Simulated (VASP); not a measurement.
**W: single point with LDA**

The system is W.

```xyz
1
Lattice="-1.5675 1.5675 1.5675 1.5675 -1.5675 1.5675 1.5675 1.5675 -1.5675" Properties=species:S:1:pos:R:3 pbc="T T T"
W     0.0000    0.0000    0.0000
```

```
Program             : VASP 6.6.1
Task                : single point
Functional          : LDA
Potentials or basis : VASP PAW LDA potentials, release 64 (W_sv)
Cutoff              : 500 eV
k mesh              : 16 × 16 × 16
Occupations         : gaussian, width 0.1 eV
Spin                : no spin polarisation
```

| Quantity | Value |
| --- | --- |
| Pressure | 1.9 GPa |
| Band gap on the k mesh | zero (bands 7 and 8 overlap by 6.67 eV) |

Levels at points of the mesh, in eV from the Fermi level:
```csv
k point,band 4,band 5,band 6,band 7,band 8,band 9,band 10,band 11
"(0.00, 0.00, 0.00)",-37.50,-9.73,-1.34,-1.34,-1.34,2.23,2.23,14.61
"(0.50, 0.00, 0.00)",-37.51,-6.47,-3.76,0.91,2.15,3.14,6.37,11.53
"(0.50, 0.50, 0.50)",-38.51,-6.11,-6.11,5.33,5.33,5.33,8.56,8.56
```

Wall time 25 s on 1 thread of Intel Xeon 8481C, with other jobs on the host, peak memory 0.14 GiB.

Caveat: spin-orbit coupling is left out, which moves the levels of the heavy elements.
